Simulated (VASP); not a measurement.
# GaN (F-43m) in VASP: G0W0 quasiparticle levels with PBE

Aim: the G0W0 quasiparticle levels of GaN with PBE.

Program: VASP 6.6.1. These are calculated values, not measurements. Logs are shortened: lines on timing, memory, paths and dates and some standing lists are left out, and cuts for length are marked.

## (1) The cell of the first run

Symmetry: F-43m, No. 216, cubic system. The conventional cell has a = 4.498 Å, b = 4.498 Å, c = 4.498 Å, α = 90.00°, β = 90.00°, γ = 90.00°. Within 2.6 Å of Ga (site symmetry -43m) lie 4 N at 1.95 Å. Within 2.6 Å of N (site symmetry -43m) lie 4 Ga at 1.95 Å.

## (2) G0W0 quasiparticle levels, PBE

Contents of POSCAR:

```
GaN
1.0
    0.0000000000      2.2489525415      2.2489525415
    2.2489525415      0.0000000000      2.2489525415
    2.2489525415      2.2489525415      0.0000000000
Ga N
1 1
Direct
    0.0000000000      0.0000000000      0.0000000000
    0.2500000000      0.2500000000      0.2500000000
```

Contents of INCAR.step1:

```
SYSTEM = GaN
PREC = Accurate ; ENCUT = 500
EDIFF = 1E-8 ; ISMEAR = 0
SIGMA = 0.01 ; LREAL = .False.
LASPH = .True. ; NELM = 60
ALGO = Normal ; LWAVE = .True.
LCHARG = .False. ; GGA = PE
```

Contents of INCAR.step2:

```
SYSTEM = GaN
PREC = Accurate ; ENCUT = 500
EDIFF = 1E-8 ; ISMEAR = 0
SIGMA = 0.01 ; LREAL = .False.
LASPH = .True. ; NELM = 1
ALGO = Exact ; LWAVE = .True.
LCHARG = .False. ; GGA = PE
NBANDS = 68 ; LOPTICS = .True.
ISTART = 1
```

Contents of INCAR.step3:

```
SYSTEM = GaN
PREC = Accurate ; ENCUT = 500
EDIFF = 1E-8 ; ISMEAR = 0
SIGMA = 0.01 ; LREAL = .False.
LASPH = .True. ; ALGO = EVGW0
LWAVE = .False. ; LCHARG = .False.
GGA = PE ; NELMGW = 1
NBANDS = 68 ; ENCUTGW = 60
NOMEGA = 48 ; PRECFOCK = Fast
ISTART = 1 ; NBANDSGW = 17
```

Contents of KPOINTS:

```
regular mesh
0
Gamma
  4 4 4
  0 0 0
```

Potentials or basis: VASP PAW PBE potentials, release 64 (Ga_d_GW, N_GW).

Launch:

```bash
> cat potpaw_PBE.64/Ga_d_GW/POTCAR potpaw_PBE.64/N_GW/POTCAR > POTCAR
> cp INCAR.step1 INCAR
> mpirun -np 1 vasp_std > vasp.out
> cp INCAR.step2 INCAR
> mpirun -np 1 vasp_std > vasp.out
> cp INCAR.step3 INCAR
> mpirun -np 1 vasp_std > vasp.out
```

OUTCAR:

```text
SYSTEM = GaN
   PREC = Accurate
   ENCUT = 500
   EDIFF = 1E-8
   ISMEAR = 0
   LREAL = .False.
   LASPH = .True.
   GGA = PE
   NELMGW = 1
   ENCUTGW = 60
   PRECFOCK = Fast
   ISTART = 1

 ion  position               nearest neighbor table
   1  0.000  0.000  0.000-   2 1.95   2 1.95   2 1.95   2 1.95
   2  0.250  0.250  0.250-   1 1.95   1 1.95   1 1.95   1 1.95

  LATTYP: Found a face centered cubic cell.
 ALAT       =     4.4979050830

  Lattice vectors:

 A1 = (   0.0000000000,   2.2489525415,   2.2489525415)
 A2 = (   2.2489525415,   0.0000000000,   2.2489525415)
 A3 = (   2.2489525415,   2.2489525415,   0.0000000000)

Analysis of symmetry for initial positions (statically):
=====================================================================
 Subroutine PRICEL returns:
 Original cell was already a primitive cell.

 Routine SETGRP: Setting up the symmetry group for a
 face centered cubic supercell.

 Subroutine GETGRP returns: Found 24 space group operations
 (whereof 24 operations were pure point group operations)
 out of a pool of 48 trial point group operations.

The static configuration has the point symmetry T_d .

Analysis of symmetry for dynamics (positions and initial velocities):
=====================================================================
 Subroutine PRICEL returns:
 Original cell was already a primitive cell.

 Routine SETGRP: Setting up the symmetry group for a
 face centered cubic supercell.

 Subroutine GETGRP returns: Found 24 space group operations
 (whereof 24 operations were pure point group operations)
 out of a pool of 48 trial point group operations.

The dynamic configuration has the point symmetry T_d .

 Subroutine INISYM returns: Found 24 space group operations
 (whereof 24 operations are pure point group operations),
 and found     1 'primitive' translations

----------------------------------------------------------------------------------------

                                     Primitive cell

  volume of cell :      22.7494

  direct lattice vectors                    reciprocal lattice vectors
     0.000000000  2.248952542  2.248952542    -0.222325723  0.222325723  0.222325723
     2.248952542  0.000000000  2.248952542     0.222325723 -0.222325723  0.222325723
     2.248952542  2.248952542  0.000000000     0.222325723  0.222325723 -0.222325723

  length of vectors
     3.180499185  3.180499185  3.180499185     0.385079448  0.385079448  0.385079448

  position of ions in fractional coordinates (direct lattice)
     0.000000000  0.000000000  0.000000000
     0.250000000  0.250000000  0.250000000

  ion indices of the primitive-cell ions
   primitive index   ion index
                 1           1
                 2           2

----------------------------------------------------------------------------------------

 KPOINTS: regular mesh

Automatic generation of k-mesh.
 Grid dimensions read from file:
 generate k-points for:    4    4    4

 Generating k-lattice:

  Cartesian coordinates                     Fractional coordinates (reciprocal lattice)
    -0.055581431  0.055581431  0.055581431     0.250000000  0.000000000  0.000000000
     0.055581431 -0.055581431  0.055581431     0.000000000  0.250000000  0.000000000
     0.055581431  0.055581431 -0.055581431     0.000000000  0.000000000  0.250000000

  Length of vectors
     0.096269862  0.096269862  0.096269862

  Shift w.r.t. Gamma in fractional coordinates (k-lattice)
     0.000000000  0.000000000  0.000000000

 Subroutine IBZKPT returns following result:
 ===========================================

 Found      8 irreducible k-points:

 Following reciprocal coordinates:
            Coordinates               Weight
  0.000000  0.000000  0.000000      1.000000
  0.250000  0.000000  0.000000      8.000000
  0.500000  0.000000  0.000000      4.000000
  0.250000  0.250000  0.000000      6.000000
  0.500000  0.250000  0.000000     24.000000
 -0.250000  0.250000  0.000000     12.000000
  0.500000  0.500000  0.000000      3.000000
 -0.250000  0.500000  0.250000      6.000000
   k-points           NKPTS =      8   k-points in BZ     NKDIM =     64   number of bands    NBANDS=     68
   number of dos      NEDOS =    301   number of ions     NIONS =      2
   total plane-waves  NPLWV =  13824
   dimension x,y,z NGX =    24 NGY =   24 NGZ =   24
   dimension x,y,z NGXF=    48 NGYF=   48 NGZF=   48
   ions per type =               1   1
   NGX,Y,Z   is equivalent  to a cutoff of  12.54, 12.54, 12.54 a.u.
   NGXF,Y,Z  is equivalent  to a cutoff of  25.09, 25.09, 25.09 a.u.
 SYSTEM =  GaN
   PREC   = accura    normal or accurate (medium, high low for compatibility)
   ISTART =      1    job   : 0-new  1-cont  2-samecut
   ICHARG =      0    charge: 1-file 2-atom 10-const
   ISPIN  =      1    spin polarized calculation?
   LNONCOLLINEAR =      F non collinear calculations
   LSORBIT =      F    spin-orbit coupling
   LASPH  =      T    aspherical Exc in radial PAW
   ENCUT  =  500.0 eV  36.75 Ry    6.06 a.u.   5.80  5.80  5.80*2*pi/ulx,y,z
   NELM   =     60;   NELMIN=  2; NELMDL=  0     # of ELM steps
   EDIFF  = 0.1E-07   stopping-criterion for ELM
   LREAL  =      F    real-space projection
   EDIFFG = 0.1E-06   stopping-criterion for IOM
   NSW    =      0    number of steps for IOM
   IBRION =     -1    ionic relax: 0-MD 1-quasi-New 2-CG
   NFREE  =      0    steps in history (QN), initial steepest desc. (CG)
   ISIF   =      0    stress and relaxation
   ISYM   =      3    0-nonsym 1-usesym 2-fastsym
   POTIM  = 0.5000    time-step for ionic-motion
   TEBEG  =    0.0;   TEEND  =   0.0 temperature during run
   PSTRESS=    0.0 pullay stress
   NELECT =      18.0000    total number of electrons
   NUPDOWN=      -1.0000    fix difference up-down
   EMIN   =  10.00;   EMAX   =-10.00  energy-range for DOS
   EFERMI =   0.00;   METHOD = LEGACY
   ISMEAR =     0;   SIGMA  =   0.01  broadening in eV -4-tet -1-fermi 0-gaus
   EFERMI_NEDOS =   21; number of points for ismear=-14 and -15
   IALGO  =     38    algorithm
   IMIX   =      4    mixing-type and parameters
     AMIX     =   0.40;   BMIX     =  1.00
     AMIX_MAG =   1.60;   BMIX_MAG =  1.00
  volume/ion in A,a.u.               =      11.37        76.76
  Fermi-wavevector in a.u.,A,eV,Ry     =   1.514173  2.861371 31.194330  2.292719
  Thomas-Fermi vector in A             =   2.623866
   LORBIT       =      0    0 simple, 1 ext, 2 COOP (PROOUT), +10 PAW based schemes
   GGA     = PE    functional components
   LHFCALC =     T    Hartree Fock is set to
   PRECFOCK=fast      Normal, Fast or Accurate (Low or Medium for compatibility)
   ENCUT4O =  -1.0   cutoff for four orbital integrals eV
   NKREDX  =     1    reduce k-point grid by
   NKREDY  =     1    reduce k-point grid by
   NKREDZ  =     1    reduce k-point grid by
   AEXX    =    1.0000 exact exchange contribution
   HFSCREEN=    0.0000 screening length (either q_TF or 0.3 A-1)
   HFSCREENC=   0.0000 screening length for correlation (either q_TF or 0.3 A-1)
   ENCUTFOCK=  -1.0 apply spherical cutoff to Coloumb kernel
   IVDW    =     0    specifies the selected vdW correction
   LEPSILON=     F    determine dielectric tensor
   LRPA    =     F    only Hartree local field effects (RPA)
   LRPAFORCE           =     F    calculate RPA forces
   ENCUTGW             =  60.0    cutoff for response function in eV
   ENCUTGWSOFT         =  48.0    soft cutoff for Coulomb kernel in GW response function in eV
   ENCUTLF             =  -1.0    cutoff for local field effects
   NELMGW              =     1    number of iterations in solving QP/BSE equation
   NELMHF              =     1    number of iterations in the inner HF iteration
   NKREDLFX            =     1    NKREDLFY  =   1   NKREDLFZ  =   1
 non-spin polarized calculation
 Gauss-broadening in eV      SIGMA  =   0.01
  energy-cutoff  :      500.00
  volume of cell :       22.75
 maximum number of plane-waves:       604
  NGX = 14; NGY = 14; NGZ = 14
   NGX = 11   NGY = 11   NGZ = 11
 maximum number of plane-waves:        28
 NGX is ok and might be reduce to    10

 QP shifts <psi_nk| G(iteration)W_0 |psi_nk>: iteration 1
 for sc-GW calculations column KS-energies equals QP-energies in previous step
 and V_xc(KS)=  KS-energies - (<T + V_ion + V_H > + <T+V_H+V_ion>^1  + <V_x>^1)

 k-point   1 :       0.0000    0.0000    0.0000
  band No.  KS-energies  QP-energies   sigma(KS)   V_xc(KS)     V^pw_x(r,r')   Z            occupation Imag(sigma)

      1     -10.7868     -11.6895     -16.1976     -14.8527     -24.5823       0.6713       2.0000       1.0618
      2      -8.3328     -12.2027     -26.8038     -21.4835     -34.7963       0.7274       2.0000       0.2597
      3      -8.3328     -12.2027     -26.8038     -21.4835     -34.7963       0.7274       2.0000       0.2597
      4      -8.3328     -12.2027     -26.8038     -21.4835     -34.7963       0.7274       2.0000       0.2597
      5      -8.0118     -12.0555     -27.3124     -21.8052     -35.1889       0.7343       2.0000       0.1970
      6      -8.0118     -12.0555     -27.3124     -21.8052     -35.1889       0.7343       2.0000       0.1970
[... 9 lines left out ...]
     16      24.0019      24.2211      -9.3678      -9.6487      -2.9803       0.7803       0.0000      -0.7047
     17      24.0019      24.2211      -9.3678      -9.6487      -2.9803       0.7803       0.0000      -0.7047

 k-point   2 :       0.2500    0.0000    0.0000
  band No.  KS-energies  QP-energies   sigma(KS)   V_xc(KS)     V^pw_x(r,r')   Z            occupation Imag(sigma)

      1     -10.2449     -11.5029     -18.0321     -16.1993     -26.4023       0.6864       2.0000       0.9136
      2      -8.2716     -12.1716     -26.9004     -21.5516     -34.8844       0.7291       2.0000       0.2547
      3      -8.2716     -12.1716     -26.9004     -21.5516     -34.8844       0.7291       2.0000       0.2547
      4      -8.0071     -12.0585     -27.3139     -21.8092     -35.1999       0.7360       2.0000       0.2000
      5      -8.0071     -12.0585     -27.3139     -21.8092     -35.1999       0.7360       2.0000       0.2000
      6      -7.9606     -11.4315     -25.2044     -20.4478     -33.0300       0.7297       2.0000       0.3502
[... 9 lines left out ...]
     16      22.0027      22.4495     -10.3014     -10.8743      -4.5403       0.7800       0.0000      -0.3963
     17      27.8833      28.7410      -9.9135     -11.0086      -3.1340       0.7832       0.0000      -0.9703

 k-point   3 :       0.5000    0.0000    0.0000
  band No.  KS-energies  QP-energies   sigma(KS)   V_xc(KS)     V^pw_x(r,r')   Z            occupation Imag(sigma)
[... 85 lines left out ...]
      1      -9.7226     -12.0397     -22.3277     -19.0310     -30.7382       0.7028       2.0000       0.5858
      2      -8.2493     -12.1390     -26.6196     -21.2929     -34.4801       0.7302       2.0000       0.2308
      3      -8.0277     -12.0500     -27.3498     -21.8763     -35.3277       0.7349       2.0000       0.2401
      4      -8.0277     -12.0500     -27.3498     -21.8763     -35.3277       0.7349       2.0000       0.2401
      5      -7.9350     -12.0121     -27.4211     -21.9009     -35.3193       0.7386       2.0000       0.1985
      6      -6.3004      -8.6629     -22.5664     -19.2940     -30.1133       0.7219       2.0000       0.4413
[... 9 lines left out ...]
     16      29.8428      30.8780     -10.2025     -11.5123      -4.1989       0.7903       0.0000      -0.7100
     17      30.7628      31.7729     -10.5802     -11.8602      -4.2813       0.7891       0.0000      -0.8771

 k-point   8 :      -0.2500    0.5000    0.2500
  band No.  KS-energies  QP-energies   sigma(KS)   V_xc(KS)     V^pw_x(r,r')   Z            occupation Imag(sigma)

      1      -9.7199     -11.9959     -22.2048     -18.9633     -30.6194       0.7021       2.0000       0.5955
      2      -8.1855     -12.1065     -26.8351     -21.4744     -34.7343       0.7314       2.0000       0.2301
      3      -8.1584     -12.1509     -27.1204     -21.6745     -35.0781       0.7331       2.0000       0.2397
      4      -8.0037     -12.0601     -27.3964     -21.8873     -35.3434       0.7363       2.0000       0.2262
      5      -8.0016     -12.0342     -27.2656     -21.7828     -35.1568       0.7355       2.0000       0.2038
      6      -6.0110      -8.4718     -23.3082     -19.9017     -30.8928       0.7223       2.0000       0.4140
[... 9 lines left out ...]
     16      28.8568      30.0487     -11.7234     -13.2750      -4.6614       0.7682       0.0000      -1.1399
     17      29.2544      30.2906     -10.8627     -12.1661      -4.4774       0.7950       0.0000      -0.9607
```

Wall time 35 s (1 thread of Intel Xeon 6975P-C, shared host); peak memory 0.21 GiB.

Results:

- Band gap on the k mesh, mean-field level: 1.75 eV, direct
- Quasiparticle gap: 2.58 eV
- Least direct quasiparticle gap: 2.58 eV

Caveat: the k points lie up to 0.60 Å⁻¹ apart; bands, screening cutoff and mesh are small and nothing is extrapolated, so the quasiparticle values aren't converged.
